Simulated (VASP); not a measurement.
# LiFe2S4 (P1) in VASP: single point with PBE

Aim: the single point of LiFe2S4 with PBE.

All numbers are computed with VASP 6.6.1; they aren't measurements. Logs are shortened: lines on timing, memory, paths and dates and some standing lists are left out, and cuts for length are marked.

### Step 1. The cell of the first run

The typed cell holds 7 atoms: a = 5.702 Å, b = 3.384 Å, c = 6.882 Å, α = 104.40°, β = 65.07°, γ = 90.46°.

### Step 2. Single point, PBE, collinear spin, ferromagnetic start

Input file INCAR:

```
ALGO     = Normal         # electronic algorithm
EDIFF    = 1E-6           # SCF threshold, eV
ENCUT    = 520            # plane-wave cutoff, eV
GGA      = PE             # functional
ISIF     = 2              # what is computed and relaxed
ISMEAR   = 0              # smearing method
ISPIN    = 2              # spin polarisation
LASPH    = True           # aspherical terms in the spheres
LCHARG   = False          # write CHGCAR
LMAXMIX  = 4              # l up to which the mixer works
LORBIT   = 11             # projections on sites
LREAL    = False          # projectors in reciprocal space
LWAVE    = False          # write WAVECAR
MAGMOM   = 0 0.02 0.02 0.02 0 1.66 1.62 # initial moments
NBANDS   = 34             # bands
NELM     = 150            # most SCF steps
PREC     = Accurate       # precision mode
SIGMA    = 0.0509         # smearing width, eV
```

Input file KPOINTS:

```
Automatic mesh
0
Gamma
  4 6 3
  0.5 0 0
```

Input file POSCAR:

```
LiFe2S4
1.0
    4.9492800000      2.8305180000      0.0174730000
   -1.7038920000      2.9242780000      0.0010320000
    3.3415130000     -0.0360990000      6.0167260000
S Li Fe
4 1 2
Direct
    0.0460100000      0.6180910000      0.2395740000
    0.5479860000      0.1084370000      0.2303140000
    0.4553440000      0.8874550000      0.7637260000
    0.9558500000      0.3885410000      0.7615270000
    0.2367360000      0.7662990000      0.5101240000
    0.0106820000      0.0041760000      0.9891390000
    0.4913540000      0.4982370000      0.0127360000
```

Potentials or basis: VASP PAW PBE potentials, release 64 (S, Li_sv, Fe).

On the command line:

```sh
> cat potpaw_PBE.64/S/POTCAR potpaw_PBE.64/Li_sv/POTCAR potpaw_PBE.64/Fe/POTCAR > POTCAR
> mpirun -np 1 vasp_std > vasp.out
```

OUTCAR:

```text
EDIFF = 1E-6
   ENCUT = 520
   GGA = PE
   ISIF = 2
   ISMEAR = 0
   ISPIN = 2
   LASPH = True
   LORBIT = 11
   LREAL = False
   NELM = 150
   PREC = Accurate

 ion  position               nearest neighbor table
   1  0.046  0.618  0.240-   7 2.33   6 2.42   5 2.48   6 2.48
   2  0.548  0.108  0.230-   7 2.34   7 2.34   6 2.42   5 2.53   5 2.62
   3  0.455  0.887  0.764-   6 2.32   7 2.40   7 2.48   5 2.50
   4  0.956  0.389  0.762-   6 2.38   6 2.38   5 2.43   5 2.43   7 2.44
   5  0.237  0.766  0.510-   4 2.43   4 2.43   1 2.48   3 2.50   2 2.53   2 2.62
   6  0.011  0.004  0.989-   3 2.32   4 2.38   4 2.38   1 2.42   2 2.42   1 2.48
   7  0.491  0.498  0.013-   1 2.33   2 2.34   2 2.34   3 2.40   4 2.44   3 2.48

  LATTYP: Found a triclinic cell.
 ALAT       =    10.6072981190
 B/A-ratio  =     0.5375106546
 C/A-ratio  =     1.1329055988
 COS(alpha) =     0.0061118901
 COS(beta)  =     0.5714770512
 COS(gamma) =     0.8084400130

  Lattice vectors:

 A1 = (  -6.5869010000,  -5.7186970000,  -6.0352310000)
 A2 = (  -4.9492800000,  -2.8305180000,  -0.0174730000)
 A3 = (  -0.0298540000,  -0.0215620000, -12.0170110000)

Analysis of symmetry for initial positions (statically):
=====================================================================
 Subroutine PRICEL returns:
 Original cell was already a primitive cell.

 Routine SETGRP: Setting up the symmetry group for a
 triclinic supercell.

 Subroutine GETGRP returns: Found  1 space group operations
 (whereof  1 operations were pure point group operations)
 out of a pool of  2 trial point group operations.

The static configuration has the point symmetry C_1 .

Analysis of symmetry for dynamics (positions and initial velocities):
=====================================================================
 Subroutine PRICEL returns:
 Original cell was already a primitive cell.

 Routine SETGRP: Setting up the symmetry group for a
 triclinic supercell.

 Subroutine GETGRP returns: Found  1 space group operations
 (whereof  1 operations were pure point group operations)
 out of a pool of  2 trial point group operations.

The dynamic configuration has the point symmetry C_1 .

Analysis of structural, dynamic, and magnetic symmetry:
=====================================================================
 Subroutine PRICEL returns:
 Original cell was already a primitive cell.

 Routine SETGRP: Setting up the symmetry group for a
 triclinic supercell.

 Subroutine GETGRP returns: Found  1 space group operations
 (whereof  1 operations were pure point group operations)
 out of a pool of  2 trial point group operations.

The overall configuration has the point symmetry C_1 .

 Subroutine INISYM returns: Found  1 space group operations
 (whereof  1 operations are pure point group operations),
 and found     1 'primitive' translations

----------------------------------------------------------------------------------------

                                     Primitive cell

  volume of cell :     115.9388

  direct lattice vectors                    reciprocal lattice vectors
     4.949280000  2.830518000  0.017473000     0.151757753  0.088454399 -0.083751095
    -1.703892000  2.924278000  0.001032000    -0.146897132  0.256342718  0.083120354
     3.341513000 -0.036099000  6.016726000    -0.000415519 -0.000300846  0.166432309

  length of vectors
     5.701535756  3.384472017  6.882441720     0.194599184  0.306919126  0.166433100

  position of ions in fractional coordinates (direct lattice)
     0.046010000  0.618091000  0.239574000
     0.547986000  0.108437000  0.230314000
     0.455344000  0.887455000  0.763726000
     0.955850000  0.388541000  0.761527000
     0.236736000  0.766299000  0.510124000
     0.010682000  0.004176000  0.989139000
     0.491354000  0.498237000  0.012736000

  ion indices of the primitive-cell ions
   primitive index   ion index
                 1           1
                 2           2
                 3           3
                 4           4
                 5           5
                 6           6
                 7           7
[... 53 lines left out ...]
 [... further k-points ...]
   k-points           NKPTS =     36   k-points in BZ     NKDIM =     36   number of bands    NBANDS=     34
   number of dos      NEDOS =    301   number of ions     NIONS =      7
   total plane-waves  NPLWV =  63504
   dimension x,y,z NGX =    42 NGY =   28 NGZ =   54
   dimension x,y,z NGXF=    84 NGYF=   56 NGZF=  108
   ions per type =               4   1   2
   NGX,Y,Z   is equivalent  to a cutoff of  12.25, 13.75, 13.04 a.u.
   NGXF,Y,Z  is equivalent  to a cutoff of  24.49, 27.51, 26.09 a.u.
 SYSTEM =  unknown system
   PREC   = accura    normal or accurate (medium, high low for compatibility)
   ISTART =      0    job   : 0-new  1-cont  2-samecut
   ICHARG =      2    charge: 1-file 2-atom 10-const
   ISPIN  =      2    spin polarized calculation?
   LNONCOLLINEAR =      F non collinear calculations
   LSORBIT =      F    spin-orbit coupling
   LASPH  =      T    aspherical Exc in radial PAW
   ENCUT  =  520.0 eV  38.22 Ry    6.18 a.u.  10.60  6.29 12.80*2*pi/ulx,y,z
   NELM   =    150;   NELMIN=  2; NELMDL= -5     # of ELM steps
   EDIFF  = 0.1E-05   stopping-criterion for ELM
   LREAL  =      F    real-space projection
   EDIFFG = 0.1E-04   stopping-criterion for IOM
   NSW    =      0    number of steps for IOM
   IBRION =     -1    ionic relax: 0-MD 1-quasi-New 2-CG
   NFREE  =      0    steps in history (QN), initial steepest desc. (CG)
   ISIF   =      2    stress and relaxation
   ISYM   =      2    0-nonsym 1-usesym 2-fastsym
   POTIM  = 0.5000    time-step for ionic-motion
   TEBEG  =    0.0;   TEEND  =   0.0 temperature during run
   PSTRESS=    0.0 pullay stress
   NELECT =      43.0000    total number of electrons
   NUPDOWN=      -1.0000    fix difference up-down
   EMIN   =  10.00;   EMAX   =-10.00  energy-range for DOS
   EFERMI =   0.00;   METHOD = LEGACY
   ISMEAR =     0;   SIGMA  =   0.05  broadening in eV -4-tet -1-fermi 0-gaus
   EFERMI_NEDOS =   21; number of points for ismear=-14 and -15
   IALGO  =     38    algorithm
   IMIX   =      4    mixing-type and parameters
     AMIX     =   0.40;   BMIX     =  1.00
     AMIX_MAG =   1.60;   BMIX_MAG =  1.00
  volume/ion in A,a.u.               =      16.56       111.77
  Fermi-wavevector in a.u.,A,eV,Ry     =   1.176219  2.222731 18.823524  1.383490
  Thomas-Fermi vector in A             =   2.312586
   LORBIT       =     11    0 simple, 1 ext, 2 COOP (PROOUT), +10 PAW based schemes
   GGA     = PE    functional components
   LHFCALC =     F    Hartree Fock is set to
   AEXX    =    0.0000 exact exchange contribution
   IVDW    =     0    specifies the selected vdW correction
   LEPSILON=     F    determine dielectric tensor
   LRPA    =     F    only Hartree local field effects (RPA)
 spin polarized calculation
 Gauss-broadening in eV      SIGMA  =   0.05
  energy-cutoff  :      520.00
  volume of cell :      115.94
 maximum number of plane-waves:      3141
 NGX is ok and might be reduce to    42
   NGX = 21   NGY = 13   NGZ = 25

 number of electron      43.0000000 magnetization       3.1523446

 Free energy of the ion-electron system (eV)
  ---------------------------------------------------
  ext. energy  EPLUGINS =         0.00000000
  ---------------------------------------------------
  free energy    TOTEN  =       -38.05717348 eV

  energy without entropy =      -38.05024228  energy(sigma->0) =      -38.05370788

 E-fermi :   4.6377     XC(G=0): -10.1578

 val. band max:        4.6352474216   @ k =  -0.1250   0.1667  -0.0000
 cond. band min:       4.6497459407   @ k =  -0.3750   0.1667   0.3333
 fundamental gap:      0.0144985191
 Fermi energy:         4.6376792992

 spin component 1

 k-point     1 :       0.1250   -0.0000    0.0000
  band No.  band energies     occupation
      1     -41.0564      1.00000
      2      -9.6526      1.00000
      3      -8.3053      1.00000
      4      -7.8659      1.00000
      5      -7.6780      1.00000
      6      -1.3367      1.00000
[... 853 lines left out ...]
     32      12.6621      0.00000
     33      12.9596      0.00000

 [... further k-points ...]

 spin component 2

 k-point     1 :       0.1250   -0.0000    0.0000
  band No.  band energies     occupation
      1     -41.0562      1.00000
      2      -9.6188      1.00000
      3      -8.2838      1.00000
      4      -7.8415      1.00000
      5      -7.6521      1.00000
      6      -1.1820      1.00000
[... 853 lines left out ...]
     32      12.7865      0.00000
     33      13.0590      0.00000

 [... further k-points ...]

 [bands above 33 left out]

------------------------ aborting loop because EDIFF is reached ----------------------------------------

  FORCE on cell =-STRESS in cart. coord.  units (eV):
  Direction    XX          YY          ZZ          XY          YZ          ZX
  --------------------------------------------------------------------------------------
  -------------------------------------------------------------------------------------
  Total       -4.6771154     -4.0470907     -7.8467903      0.1276215      0.0619927     -0.3758247
  in kB      -64.6338087    -55.9273964   -108.4360542      1.7636217      0.8566865     -5.1935812
  external PRESSURE =     -76.3324198 kB  Pullay stress =       0.0000000 kB

 VOLUME and BASIS-vectors are now :
 -----------------------------------------------------------------------------
  energy-cutoff  :      520.00
  volume of cell :      115.94
      direct lattice vectors                 reciprocal lattice vectors
     4.949280000  2.830518000  0.017473000     0.151757753  0.088454399 -0.083751095
    -1.703892000  2.924278000  0.001032000    -0.146897132  0.256342718  0.083120354
     3.341513000 -0.036099000  6.016726000    -0.000415519 -0.000300846  0.166432309

 POSITION                                       TOTAL-FORCE (eV/Angst)
 -----------------------------------------------------------------------------------
     -0.02490      1.92905      1.44289        -0.254653     -0.087467     -1.909875
      3.29697      1.85987      1.39542         0.090365      0.164015     -1.383821
      3.29350      3.85645      4.60400         0.210611      0.028672      1.792044
      6.61339      3.81426      4.59900        -0.146914     -0.118415      1.796691
      1.57057      2.89254      3.07420         0.133023      0.029567     -0.170712
      3.35097      0.00674      5.95157         0.360318      0.087169      0.452963
      1.62546      2.84731      0.08573        -0.392751     -0.103541     -0.577290
 -----------------------------------------------------------------------------------
    total drift:                               -0.000259      0.000197      0.000676

  FREE ENERGIE OF THE ION-ELECTRON SYSTEM (eV)
  ---------------------------------------------------
  free  energy   TOTEN  =       -38.0571734751 eV

  energy  without entropy=      -38.0502422839  energy(sigma->0) =      -38.05370788

 total charge

# of ion       s       p       d       tot
------------------------------------------
    1        1.359   2.283   0.000   3.642
    2        1.348   2.327   0.000   3.674
    3        1.359   2.286   0.000   3.645
    4        1.346   2.335   0.000   3.681
    5        2.017   0.055   0.000   2.072
    6        0.361   0.458   6.185   7.005
    7        0.368   0.471   6.194   7.033
--------------------------------------------------
tot          8.158  10.216  12.379  30.752

 magnetization (x)

# of ion       s       p       d       tot
------------------------------------------
    1        0.001  -0.003   0.000  -0.002
    2        0.002   0.014   0.000   0.016
    3        0.002   0.017   0.000   0.019
    4        0.003   0.017   0.000   0.020
    5        0.000  -0.000   0.000   0.000
    6        0.014   0.020   1.520   1.555
    7        0.014   0.021   1.475   1.510
--------------------------------------------------
tot          0.037   0.085   2.995   3.117
```

It took 14 min on 1 thread of AMD EPYC 7R43 (Zen 3), shared host; peak memory 0.37 GiB.

What came out:

```
Free energy                                           : -38.0572 eV
Largest force                                         : 1.929 eV/Å
Net moment                                            : 3.15 μB per cell
Site moments                                          : S -0.00, +0.02 (each value once); Li +0.00; Fe +1.55, +1.51 μB
Valence electrons inside the program's atomic spheres : S 3.64, 3.67, 3.65, 3.68; Li 2.07; Fe 7.00, 7.03
```

Forces in eV/Å, atoms in the order of the input:
```
S   -0.255 -0.087 -1.910
S    0.090  0.164 -1.384
S    0.211  0.029  1.792
S   -0.147 -0.118  1.797
Li   0.133  0.030 -0.171
Fe   0.360  0.087  0.453
Fe  -0.393 -0.104 -0.577
```

Levels at points of the mesh, in eV from the Fermi level:
Spin up:
```csv
k point,band 20,band 21,band 22,band 23,band 24,band 25,band 26,band 27
"(0.12, 0.00, 0.00)",-1.38,-0.91,-0.35,-0.26,0.79,0.93,1.23,1.33
```
Spin down:
```tsv
k point	band 17	band 18	band 19	band 20	band 21	band 22	band 23	band 24
(0.12, 0.00, 0.00)	-0.86	-0.82	-0.50	-0.17	-0.03	0.28	0.31	1.44
```

Caveat: the cutoff is under 1.25 times the usual one of these potentials, so pressure, stress and relaxed cells hold a basis-set (Pulay) error; the run started ferromagnetic, and an antiferromagnetic order may lie lower in energy; forces of over 1 eV/Å act on the atoms, so gaps and moduli don't describe the material at rest. With open d or f shells a metallic result of PBE can be an artefact of self-interaction; +U or a hybrid may open a gap.
